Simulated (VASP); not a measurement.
# Hf2O (P6_3/mmc) in VASP: single point with PBE

Aim: the single point of Hf2O with PBE.

All numbers are computed with VASP 6.6.1; they aren't measurements. Logs are shortened: lines on timing, memory, paths and dates and some standing lists are left out, and cuts for length are marked.

## Step 1: The cell of the first run

Symmetry: P6_3/mmc, No. 194, hexagonal system. Conventional cell: a = 3.187 Å, b = 3.187 Å, c = 11.105 Å, α = 90.00°, β = 90.00°, γ = 120.00°. Hf (site symmetry 3m) has 3 O at 2.48 Å and 9 Hf at 2.89 to 3.19 Å within 3.3 Å. O (site symmetry -6m2) has 6 Hf at 2.48 Å and 6 O at 3.19 Å within 3.3 Å.

## Step 2: Single point, PBE

Contents of INCAR:

```
SYSTEM = Hf2O
ALGO = Normal
EDIFF = 1E-7
ENCUT = 520
GGA = PE
ISIF = 2
ISMEAR = 0
LASPH = .TRUE.
LCHARG = .TRUE.
LELF = .TRUE.
LREAL = .FALSE.
LVHAR = .TRUE.
LWAVE = .FALSE.
NBANDS = 35
NELM = 100
PREC = Accurate
SIGMA = 0.1
```

Contents of KPOINTS:

```
k-points
0
G
  6 6 2
  0 0 0
```

Contents of POSCAR:

```
Hf2O
1.0
    3.1872104815      0.0000000000      0.0000000000
   -1.5936052407      2.7602052442      0.0000000000
    0.0000000000      0.0000000000     11.1048324288
Hf O
4 2
Direct
    0.6666666667      0.3333333333      0.8993957694
    0.3333333333      0.6666666667      0.3993957694
    0.6666666667      0.3333333333      0.6006042306
    0.3333333333      0.6666666667      0.1006042306
    0.0000000000      0.0000000000      0.7500000000
    0.0000000000      0.0000000000      0.2500000000
```

Potentials or basis: VASP PAW PBE potentials, release 64 (Hf_pv, O).

The run is started by

```
cat potpaw_PBE.64/Hf_pv/POTCAR potpaw_PBE.64/O/POTCAR > POTCAR
mpirun -np 1 vasp_std > vasp.out
```

OUTCAR:

```text
SYSTEM = Hf2O
   EDIFF = 1E-7
   ENCUT = 520
   GGA = PE
   ISIF = 2
   ISMEAR = 0
   LASPH = .TRUE.
   LREAL = .FALSE.
   NELM = 100
   PREC = Accurate

 ion  position               nearest neighbor table
   1  0.667  0.333  0.899-   5 2.48   5 2.48   5 2.48   4 2.89   4 2.89   4 2.89   3 3.32
   2  0.333  0.667  0.399-   6 2.48   6 2.48   6 2.48   3 2.89   3 2.89   3 2.89   4 3.32
   3  0.667  0.333  0.601-   5 2.48   5 2.48   5 2.48   2 2.89   2 2.89   2 2.89   1 3.32
   4  0.333  0.667  0.101-   6 2.48   6 2.48   6 2.48   1 2.89   1 2.89   1 2.89   2 3.32
   5  0.000  0.000  0.750-   1 2.48   3 2.48   1 2.48   3 2.48   1 2.48   3 2.48
   6  0.000  0.000  0.250-   2 2.48   4 2.48   2 2.48   4 2.48   2 2.48   4 2.48

  LATTYP: Found a hexagonal cell.
 ALAT       =     3.1872104815
 C/A-ratio  =     3.4841854635

  Lattice vectors:

 A1 = (   3.1872104815,   0.0000000000,   0.0000000000)
 A2 = (  -1.5936052407,   2.7602052442,   0.0000000000)
 A3 = (   0.0000000000,   0.0000000000,  11.1048324288)

Analysis of symmetry for initial positions (statically):
=====================================================================
 Subroutine PRICEL returns:
 Original cell was already a primitive cell.

 Routine SETGRP: Setting up the symmetry group for a
 hexagonal supercell.

 Subroutine GETGRP returns: Found 24 space group operations
 (whereof 12 operations were pure point group operations)
 out of a pool of 24 trial point group operations.

The static configuration has the point symmetry D_3d.
 The point group associated with its full space group is D_6h.

Analysis of symmetry for dynamics (positions and initial velocities):
=====================================================================
 Subroutine PRICEL returns:
 Original cell was already a primitive cell.

 Routine SETGRP: Setting up the symmetry group for a
 hexagonal supercell.

 Subroutine GETGRP returns: Found 24 space group operations
 (whereof 12 operations were pure point group operations)
 out of a pool of 24 trial point group operations.

The dynamic configuration has the point symmetry D_3d.
 The point group associated with its full space group is D_6h.

 Subroutine INISYM returns: Found 24 space group operations
 (whereof 12 operations are pure point group operations),
 and found     1 'primitive' translations

----------------------------------------------------------------------------------------

                                     Primitive cell

  volume of cell :      97.6932

  direct lattice vectors                    reciprocal lattice vectors
     3.187210482  0.000000000  0.000000000     0.313753988  0.181145950  0.000000000
    -1.593605241  2.760205244  0.000000000     0.000000000  0.362291899  0.000000000
     0.000000000  0.000000000 11.104832429     0.000000000  0.000000000  0.090050886

  length of vectors
     3.187210482  3.187210481 11.104832429     0.362291899  0.362291899  0.090050886

  position of ions in fractional coordinates (direct lattice)
     0.666666667  0.333333333  0.899395769
     0.333333333  0.666666667  0.399395769
     0.666666667  0.333333333  0.600604231
     0.333333333  0.666666667  0.100604231
     0.000000000  0.000000000  0.750000000
     0.000000000  0.000000000  0.250000000

  ion indices of the primitive-cell ions
   primitive index   ion index
                 1           1
                 2           2
                 3           3
                 4           4
                 5           5
                 6           6

----------------------------------------------------------------------------------------

 KPOINTS: k-points

Automatic generation of k-mesh.
 Grid dimensions read from file:
 generate k-points for:    6    6    2

 Generating k-lattice:

  Cartesian coordinates                     Fractional coordinates (reciprocal lattice)
     0.052292331  0.030190992  0.000000000     0.166666667  0.000000000  0.000000000
     0.000000000  0.060381983  0.000000000     0.000000000  0.166666667  0.000000000
     0.000000000  0.000000000  0.045025443     0.000000000  0.000000000  0.500000000

  Length of vectors
     0.060381983  0.060381983  0.045025443

  Shift w.r.t. Gamma in fractional coordinates (k-lattice)
     0.000000000  0.000000000  0.000000000

 Subroutine IBZKPT returns following result:
 ===========================================

 Found     14 irreducible k-points:

 Following reciprocal coordinates:
            Coordinates               Weight
  0.000000  0.000000  0.000000      1.000000
  0.166667  0.000000  0.000000      6.000000
  0.333333  0.000000  0.000000      6.000000
  0.500000 -0.000000  0.000000      3.000000
  0.166667  0.166667  0.000000      6.000000
  0.333333  0.166667  0.000000     12.000000
  0.333333  0.333333  0.000000      2.000000
  0.000000  0.000000  0.500000      1.000000
  0.166667  0.000000  0.500000      6.000000
  0.333333  0.000000  0.500000      6.000000
  0.500000 -0.000000  0.500000      3.000000
  0.166667  0.166667  0.500000      6.000000
  0.333333  0.166667  0.500000     12.000000
  0.333333  0.333333  0.500000      2.000000
   k-points           NKPTS =     14   k-points in BZ     NKDIM =     14   number of bands    NBANDS=     35
   number of dos      NEDOS =    301   number of ions     NIONS =      6
   total plane-waves  NPLWV =  48384
   dimension x,y,z NGX =    24 NGY =   24 NGZ =   84
   dimension x,y,z NGXF=    48 NGYF=   48 NGZF=  168
   ions per type =               4   2
   NGX,Y,Z   is equivalent  to a cutoff of  12.52, 12.52, 12.58 a.u.
   NGXF,Y,Z  is equivalent  to a cutoff of  25.04, 25.04, 25.15 a.u.
 SYSTEM =  Hf2O
   PREC   = accura    normal or accurate (medium, high low for compatibility)
   ISTART =      0    job   : 0-new  1-cont  2-samecut
   ICHARG =      2    charge: 1-file 2-atom 10-const
   ISPIN  =      1    spin polarized calculation?
   LNONCOLLINEAR =      F non collinear calculations
   LSORBIT =      F    spin-orbit coupling
   LASPH  =      T    aspherical Exc in radial PAW
   ENCUT  =  520.0 eV  38.22 Ry    6.18 a.u.   5.93  5.93 20.65*2*pi/ulx,y,z
   NELM   =    100;   NELMIN=  2; NELMDL= -5     # of ELM steps
   EDIFF  = 0.1E-06   stopping-criterion for ELM
   LREAL  =      F    real-space projection
   EDIFFG = 0.1E-05   stopping-criterion for IOM
   NSW    =      0    number of steps for IOM
   IBRION =     -1    ionic relax: 0-MD 1-quasi-New 2-CG
   NFREE  =      0    steps in history (QN), initial steepest desc. (CG)
   ISIF   =      2    stress and relaxation
   ISYM   =      2    0-nonsym 1-usesym 2-fastsym
   POTIM  = 0.5000    time-step for ionic-motion
   TEBEG  =    0.0;   TEEND  =   0.0 temperature during run
   PSTRESS=    0.0 pullay stress
   NELECT =      52.0000    total number of electrons
   NUPDOWN=      -1.0000    fix difference up-down
   EMIN   =  10.00;   EMAX   =-10.00  energy-range for DOS
   EFERMI =   0.00;   METHOD = LEGACY
   ISMEAR =     0;   SIGMA  =   0.10  broadening in eV -4-tet -1-fermi 0-gaus
   EFERMI_NEDOS =   21; number of points for ismear=-14 and -15
   IALGO  =     38    algorithm
   IMIX   =      4    mixing-type and parameters
     AMIX     =   0.40;   BMIX     =  1.00
     AMIX_MAG =   1.60;   BMIX_MAG =  1.00
  volume/ion in A,a.u.               =      16.28       109.88
  Fermi-wavevector in a.u.,A,eV,Ry     =   1.326746  2.507187 23.949735  1.760256
  Thomas-Fermi vector in A             =   2.456110
   LORBIT       =      0    0 simple, 1 ext, 2 COOP (PROOUT), +10 PAW based schemes
   GGA     = PE    functional components
   LHFCALC =     F    Hartree Fock is set to
   AEXX    =    0.0000 exact exchange contribution
   IVDW    =     0    specifies the selected vdW correction
   LEPSILON=     F    determine dielectric tensor
   LRPA    =     F    only Hartree local field effects (RPA)
 non-spin polarized calculation
 Gauss-broadening in eV      SIGMA  =   0.10
  energy-cutoff  :      520.00
  volume of cell :       97.69
 maximum number of plane-waves:      2652
 NGX is ok and might be reduce to    24
   NGX = 11   NGY = 11   NGZ = 41

 number of electron      51.9999994 magnetization

 Free energy of the ion-electron system (eV)
  ---------------------------------------------------
  ext. energy  EPLUGINS =         0.00000000
  ---------------------------------------------------
  free energy    TOTEN  =       -58.56354358 eV

  energy without entropy =      -58.55907889  energy(sigma->0) =      -58.56131123

 E-fermi :   5.9657     XC(G=0): -11.5884

 val. band max:        5.8532221256   @ k =   0.5000  -0.0000   0.0000
 cond. band min:       6.0363005588   @ k =   0.1667   0.1667   0.0000
 fundamental gap:      0.1830784332
 Fermi energy:         5.9656855053

 k-point     1 :       0.0000    0.0000    0.0000
  band No.  band energies     occupation
      1     -25.7716      2.00000
      2     -25.5937      2.00000
      3     -25.0365      2.00000
      4     -24.9269      2.00000
      5     -24.9269      2.00000
      6     -24.9142      2.00000
[... 27 lines left out ...]
     34       7.7034      0.00000
     35       8.2998      0.00000

 k-point     2 :       0.1667    0.0000    0.0000
  band No.  band energies     occupation
      1     -25.7145      2.00000
      2     -25.5548      2.00000
      3     -25.2109      2.00000
      4     -25.1244      2.00000
      5     -24.9765      2.00000
      6     -24.9631      2.00000
[... 27 lines left out ...]
     34       8.2705      0.00000
     35       8.4003      0.00000

 k-point     3 :       0.3333    0.0000    0.0000
  band No.  band energies     occupation
      1     -25.6326      2.00000
      2     -25.5302      2.00000
      3     -25.5027      2.00000
      4     -25.4319      2.00000
      5     -25.1430      2.00000
      6     -25.0692      2.00000
[... 27 lines left out ...]
     34       9.2956      0.00000
     35       9.3678      0.00000
[... 343 lines left out ...]
 k-point    13 :       0.3333    0.1667    0.5000
  band No.  band energies     occupation
      1     -25.5769      2.00000
      2     -25.5769      2.00000
      3     -25.5234      2.00000
      4     -25.5234      2.00000
      5     -25.2483      2.00000
      6     -25.2483      2.00000
[... 27 lines left out ...]
     34       9.1580      0.00000
     35      10.1266      0.00000

 k-point    14 :       0.3333    0.3333    0.5000
  band No.  band energies     occupation
      1     -25.5126      2.00000
      2     -25.5126      2.00000
      3     -25.4626      2.00000
      4     -25.4626      2.00000
      5     -25.4233      2.00000
      6     -25.4233      2.00000
[... 27 lines left out ...]
     34       9.2185      0.00000
     35       9.5317      0.00000

------------------------ aborting loop because EDIFF is reached ----------------------------------------

  FORCE on cell =-STRESS in cart. coord.  units (eV):
  Direction    XX          YY          ZZ          XY          YZ          ZX
  --------------------------------------------------------------------------------------
  -------------------------------------------------------------------------------------
  Total       -1.4054691     -1.4054691     -3.2252098     -0.0000000     -0.0000000      0.0000000
  in kB      -23.0498314    -23.0498314    -52.8937581     -0.0000000     -0.0000000      0.0000000
  external PRESSURE =     -32.9978070 kB  Pullay stress =       0.0000000 kB

 VOLUME and BASIS-vectors are now :
 -----------------------------------------------------------------------------
  energy-cutoff  :      520.00
  volume of cell :       97.69
      direct lattice vectors                 reciprocal lattice vectors
     3.187210482  0.000000000  0.000000000     0.313753988  0.181145950  0.000000000
    -1.593605241  2.760205244  0.000000000     0.000000000  0.362291899  0.000000000
     0.000000000  0.000000000 11.104832429     0.000000000  0.000000000  0.090050886

 POSITION                                       TOTAL-FORCE (eV/Angst)
 -----------------------------------------------------------------------------------
      1.59361      0.92007      9.98764        -0.000000      0.000000     -2.393503
     -0.00000      1.84014      4.43522         0.000000     -0.000000     -2.393503
      1.59361      0.92007      6.66961        -0.000000      0.000000      2.393503
     -0.00000      1.84014      1.11719         0.000000     -0.000000      2.393503
      0.00000      0.00000      8.32862         0.000000      0.000000     -0.000000
      0.00000      0.00000      2.77621         0.000000     -0.000000     -0.000000
 -----------------------------------------------------------------------------------
    total drift:                                0.000000     -0.000000      0.000000

  FREE ENERGIE OF THE ION-ELECTRON SYSTEM (eV)
  ---------------------------------------------------
  free  energy   TOTEN  =       -58.5635435808 eV

  energy  without entropy=      -58.5590788856  energy(sigma->0) =      -58.56131123
```

Run time: 26 s. Hardware: 1 thread of Intel Xeon 6975P-C (Granite Rapids), shared host; peak memory 0.21 GiB.

What came out:

```
Free energy            : -58.5635 eV
Pressure               : -3.3 GPa
Largest force          : 2.394 eV/Å
Band gap on the k mesh : zero (band 26 reaches 6.52 eV, above the bottom of band 27 at 5.85 eV)
```

Forces in eV/Å, atoms in the order of the input:
```
Hf   0.000  0.000 -2.394
Hf   0.000  0.000 -2.394
Hf   0.000  0.000  2.394
Hf   0.000  0.000  2.394
O    0.000  0.000  0.000
O    0.000  0.000  0.000
```

Caveat: the k points lie up to 0.38 Å⁻¹ apart; spin-orbit coupling is left out, which moves the levels of the heavy elements; forces of over 1 eV/Å act on the atoms, so gaps and moduli don't describe the material at rest.
